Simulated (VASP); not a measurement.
# GaP (zincblende type) (F-43m) in VASP: single point with LDA

Aim: the single point of GaP (zincblende type) with LDA.

Everything below comes from runs of VASP 6.6.1. Logs are shortened: lines on timing, memory, paths and dates and some standing lists are left out, and cuts for length are marked.

### 1 The cell of the first run

It takes space group F-43m (No. 216, cubic). Conventional cell: a = 5.281 Å, b = 5.281 Å, c = 5.281 Å, α = 90.00°, β = 90.00°, γ = 90.00°. Ga (site symmetry -43m) has 4 P at 2.29 Å within 3.0 Å. Within 3.0 Å of P (site symmetry -43m) lie 4 Ga at 2.29 Å.

### 2 Single point, LDA (18.41 Å³/atom)

Contents of INCAR:

```
PREC     = Accurate       # precision mode
ENCUT    = 500            # plane-wave cutoff, eV
EDIFF    = 1E-6           # SCF threshold, eV
ISMEAR   = -1             # smearing method
SIGMA    = 0.1            # smearing width, eV
LREAL    = False          # projectors in reciprocal space
LASPH    = True           # aspherical terms in the spheres
NELM     = 120            # most SCF steps
ALGO     = Normal         # electronic algorithm
ISIF     = 2              # what is computed and relaxed
LWAVE    = False          # write WAVECAR
LCHARG   = False          # write CHGCAR
NBANDS   = 16             # bands
GGA_COMPAT= False
```

Contents of KPOINTS:

```
Automatic mesh
0
Gamma
  13 13 13
```

Contents of POSCAR:

```
GaP
1.0
    0.0000000000      2.6405219009      2.6405219009
    2.6405219009      0.0000000000      2.6405219009
    2.6405219009      2.6405219009      0.0000000000
Ga P
1 1
Direct
    0.0000000000      0.0000000000      0.0000000000
    0.2500000000      0.2500000000      0.2500000000
```

Potentials or basis: VASP PAW LDA potentials, release 64 (Ga_d, P).

Command:

```console
> cat potpaw_LDA.64/Ga_d/POTCAR potpaw_LDA.64/P/POTCAR > POTCAR
> mpirun -np 1 vasp_std > vasp.out
```

OUTCAR:

```text
PREC = Accurate
   ENCUT = 500
   EDIFF = 1E-6
   ISMEAR = -1
   LREAL = False
   LASPH = True
   NELM = 120
   ISIF = 2

 ion  position               nearest neighbor table
   1  0.000  0.000  0.000-   2 2.29   2 2.29   2 2.29   2 2.29
   2  0.250  0.250  0.250-   1 2.29   1 2.29   1 2.29   1 2.29

  LATTYP: Found a face centered cubic cell.
 ALAT       =     5.2810438018

  Lattice vectors:

 A1 = (   0.0000000000,   2.6405219009,   2.6405219009)
 A2 = (   2.6405219009,   0.0000000000,   2.6405219009)
 A3 = (   2.6405219009,   2.6405219009,   0.0000000000)

Analysis of symmetry for initial positions (statically):
=====================================================================
 Subroutine PRICEL returns:
 Original cell was already a primitive cell.

 Routine SETGRP: Setting up the symmetry group for a
 face centered cubic supercell.

 Subroutine GETGRP returns: Found 24 space group operations
 (whereof 24 operations were pure point group operations)
 out of a pool of 48 trial point group operations.

The static configuration has the point symmetry T_d .

Analysis of symmetry for dynamics (positions and initial velocities):
=====================================================================
 Subroutine PRICEL returns:
 Original cell was already a primitive cell.

 Routine SETGRP: Setting up the symmetry group for a
 face centered cubic supercell.

 Subroutine GETGRP returns: Found 24 space group operations
 (whereof 24 operations were pure point group operations)
 out of a pool of 48 trial point group operations.

The dynamic configuration has the point symmetry T_d .

 Subroutine INISYM returns: Found 24 space group operations
 (whereof 24 operations are pure point group operations),
 and found     1 'primitive' translations

----------------------------------------------------------------------------------------

                                     Primitive cell

  volume of cell :      36.8213

  direct lattice vectors                    reciprocal lattice vectors
     0.000000000  2.640521901  2.640521901    -0.189356506  0.189356506  0.189356506
     2.640521901  0.000000000  2.640521901     0.189356506 -0.189356506  0.189356506
     2.640521901  2.640521901  0.000000000     0.189356506  0.189356506 -0.189356506

  length of vectors
     3.734261884  3.734261884  3.734261884     0.327975088  0.327975088  0.327975088

  position of ions in fractional coordinates (direct lattice)
     0.000000000  0.000000000  0.000000000
     0.250000000  0.250000000  0.250000000

[... 75 lines left out ...]
   NELM   =    120;   NELMIN=  2; NELMDL= -5     # of ELM steps
   EDIFF  = 0.1E-05   stopping-criterion for ELM
   LREAL  =      F    real-space projection
   EDIFFG = 0.1E-04   stopping-criterion for IOM
   NSW    =      0    number of steps for IOM
   IBRION =     -1    ionic relax: 0-MD 1-quasi-New 2-CG
   NFREE  =      0    steps in history (QN), initial steepest desc. (CG)
   ISIF   =      2    stress and relaxation
   ISYM   =      2    0-nonsym 1-usesym 2-fastsym
   POTIM  = 0.5000    time-step for ionic-motion
   TEBEG  =    0.0;   TEEND  =   0.0 temperature during run
   PSTRESS=    0.0 pullay stress
   NELECT =      18.0000    total number of electrons
   NUPDOWN=      -1.0000    fix difference up-down
   EMIN   =  10.00;   EMAX   =-10.00  energy-range for DOS
   EFERMI =   0.00;   METHOD = LEGACY
   ISMEAR =    -1;   SIGMA  =   0.10  broadening in eV -4-tet -1-fermi 0-gaus
   EFERMI_NEDOS =   21; number of points for ismear=-14 and -15
   IALGO  =     38    algorithm
   IMIX   =      4    mixing-type and parameters
     AMIX     =   0.40;   BMIX     =  1.00
     AMIX_MAG =   1.60;   BMIX_MAG =  1.00
  volume/ion in A,a.u.               =      18.41       124.24
  Fermi-wavevector in a.u.,A,eV,Ry     =   1.289632  2.437052 22.628549  1.663151
  Thomas-Fermi vector in A             =   2.421513
   LORBIT       =      0    0 simple, 1 ext, 2 COOP (PROOUT), +10 PAW based schemes
   GGA     = CA    functional components
   LHFCALC =     F    Hartree Fock is set to
   AEXX    =    0.0000 exact exchange contribution
   IVDW    =     0    specifies the selected vdW correction
   LEPSILON=     F    determine dielectric tensor
   LRPA    =     F    only Hartree local field effects (RPA)
 non-spin polarized calculation
  energy-cutoff  :      500.00
  volume of cell :       36.82
 maximum number of plane-waves:       950
   NGX = 13   NGY = 13   NGZ = 13

 number of electron      17.9999994 magnetization

 Free energy of the ion-electron system (eV)
  ---------------------------------------------------
  ext. energy  EPLUGINS =         0.00000000
  ---------------------------------------------------
  free energy    TOTEN  =       -10.40679760 eV

  energy without entropy =      -10.40675500  energy(sigma->0) =      -10.40677630

 E-fermi :   6.1593     XC(G=0): -10.5932

 val. band max:        5.5317597971   @ k =   0.0000   0.0000   0.0000
 cond. band min:       6.8043823423   @ k =   0.4615   0.4615   0.0000
 fundamental gap:      1.2726225452
 Fermi energy:         6.1592869120

 k-point     1 :       0.0000    0.0000    0.0000
  band No.  band energies     occupation
      1      -9.3720      2.00000
      2      -9.3720      2.00000
      3      -9.3720      2.00000
      4      -9.2418      2.00000
      5      -9.2418      2.00000
      6      -7.7314      2.00000
[... 433 lines left out ...]
      3      -9.3267      2.00000
      4      -9.2491      2.00000
      5      -9.2280      2.00000
      6      -5.4108      2.00000
[... 8 lines left out ...]
     15      17.6884      0.00000
     16      17.8335      0.00000

 [... further k-points ...]

------------------------ aborting loop because EDIFF is reached ----------------------------------------

  FORCE on cell =-STRESS in cart. coord.  units (eV):
  Direction    XX          YY          ZZ          XY          YZ          ZX
  --------------------------------------------------------------------------------------
  -------------------------------------------------------------------------------------
  Total        1.4919406      1.4919406      1.4919406     -0.0000000     -0.0000000     -0.0000000
  in kB       64.9176527     64.9176527     64.9176527     -0.0000000     -0.0000000     -0.0000000
  external PRESSURE =      64.9176527 kB  Pullay stress =       0.0000000 kB

 VOLUME and BASIS-vectors are now :
 -----------------------------------------------------------------------------
  energy-cutoff  :      500.00
  volume of cell :       36.82
      direct lattice vectors                 reciprocal lattice vectors
     0.000000000  2.640521901  2.640521901    -0.189356506  0.189356506  0.189356506
     2.640521901  0.000000000  2.640521901     0.189356506 -0.189356506  0.189356506
     2.640521901  2.640521901  0.000000000     0.189356506  0.189356506 -0.189356506

 POSITION                                       TOTAL-FORCE (eV/Angst)
 -----------------------------------------------------------------------------------
      0.00000      0.00000      0.00000         0.000000      0.000000      0.000000
      1.32026      1.32026      1.32026        -0.000000     -0.000000     -0.000000
 -----------------------------------------------------------------------------------
    total drift:                                0.000001      0.000001      0.000001

  FREE ENERGIE OF THE ION-ELECTRON SYSTEM (eV)
  ---------------------------------------------------
  free  energy   TOTEN  =       -10.4067976041 eV

  energy  without entropy=      -10.4067549986  energy(sigma->0) =      -10.40677630
```

OSZICAR:

```text
N       E                     dE             d eps       ncg     rms          rms(c)
DAV:   1     0.778373169738E+02    0.77837E+02   -0.89601E+03  2832   0.164E+03
DAV:   2    -0.477908363348E+01   -0.82616E+02   -0.78900E+02  3088   0.309E+02
DAV:   3    -0.106800020949E+02   -0.59009E+01   -0.58825E+01  3304   0.645E+01
DAV:   4    -0.107701270130E+02   -0.90125E-01   -0.90098E-01  3416   0.848E+00
DAV:   5    -0.107717793326E+02   -0.16523E-02   -0.16523E-02  3392   0.102E+00    0.484E+00
DAV:   6    -0.104696307142E+02    0.30215E+00   -0.37695E-01  4216   0.115E+01    0.316E+00
DAV:   7    -0.104113867613E+02    0.58244E-01   -0.10465E-01  3744   0.238E+00    0.115E+00
DAV:   8    -0.104068621657E+02    0.45246E-02   -0.12671E-02  3184   0.127E+00    0.262E-01
DAV:   9    -0.104068014736E+02    0.60692E-04   -0.11104E-03  3928   0.415E-01    0.669E-02
DAV:  10    -0.104067922532E+02    0.92205E-05   -0.59438E-05  4072   0.100E-01    0.262E-02
DAV:  11    -0.104067978909E+02   -0.56378E-05   -0.10338E-05  3368   0.457E-02    0.939E-03
DAV:  12    -0.104067976041E+02    0.28681E-06   -0.51286E-07  2440   0.847E-03
   1 F= -.10406798E+02 E0= -.10406776E+02  d E =-.426056E-04
```

Run time: 30 s. Hardware: 1 thread of Intel Xeon 8481C, shared host; peak memory 0.17 GiB.

What came out:

- Free energy: -10.4068 eV
- Pressure: 6.5 GPa
- Band gap on the k mesh: 1.27 eV (least direct gap 2.44 eV)

Levels at points of the mesh, in eV from the valence-band top:
| k point | band 5 | band 6 | band 7 | band 8 | band 9 | band 10 | band 11 | band 12 | band 13 | band 14 |
| --- | --- | --- | --- | --- | --- | --- | --- | --- | --- | --- |
| (0.00, 0.00, 0.00) | -14.77 | -13.26 | 0.00 | 0.00 | 0.00 | 2.44 | 3.76 | 3.76 | 3.76 | 8.93 |

Caveat: the cell stands under pressure; an odd mesh through Γ misses points on the zone boundary, where band edges can lie.
